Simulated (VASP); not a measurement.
Input of a VASP 6.6.1 run:

POSCAR

```
InP
1.0
    0.0000000000      2.9537876348      2.9537876348
    2.9537876348      0.0000000000      2.9537876348
    2.9537876348      2.9537876348      0.0000000000
In P
1 1
Direct
    0.0000000000      0.0000000000      0.0000000000
    0.2500000000      0.2500000000      0.2500000000
```

Contents of INCAR.step1:

```
  PREC = Accurate
  ENCUT = 520
  ISMEAR = -1
  SIGMA = 0.02
  LREAL = False
  LASPH = True
  NELM = 150
  MAGMOM = 0 0 0 0 0 0
  LSORBIT = True
  GGA_COMPAT = False
  NBANDS = 30
  GGA = PE
  ALGO = Normal
  EDIFF = 1E-4
  LWAVE = True
  LCHARG = False
```

INCAR.step2

```
  PREC = Accurate
  ENCUT = 520
  EDIFF = 1E-6
  ISMEAR = -1
  SIGMA = 0.02
  LREAL = False
  LASPH = True
  NELM = 150
  ALGO = Normal
  ISIF = 2
  LWAVE = False
  LCHARG = False
  MAGMOM = 0 0 0 0 0 0
  LORBIT = 11
  LSORBIT = True
  GGA_COMPAT = False
  LORBMOM = True
  METAGGA = R2SCAN
  LMIXTAU = True
  NBANDS = 30
  ISTART = 1
```

KPOINTS

```
regular mesh
0
Gamma
  8 8 8
```

Potentials or basis: VASP PAW PBE potentials, release 64 (In_d, P).

Command:

```bash
$ cat potpaw_PBE.64/In_d/POTCAR potpaw_PBE.64/P/POTCAR > POTCAR
$ cp INCAR.step1 INCAR
$ mpirun -np 1 vasp_ncl > vasp.out
$ cp INCAR.step2 INCAR
$ mpirun -np 1 vasp_ncl > vasp.out
```

Question: Predict the net moment.

Answer: 0.00 μB per cell.

Question: Estimate the pressure.

Answer: -0.2 GPa.

Moments on the atoms (μB; x, y, z):
```
In  0.00 0.00 0.00
P   0.00 0.00 0.00
```

Caveat: the PAW data sets were made with another functional, which shifts forces and pressure a little.

Cost: the r2SCAN single point with spin-orbit coupling behind this (2 atoms in its input) needed 18 min (wall time) on one MPI rank of Intel Xeon 8259CL. The host was shared with other jobs.
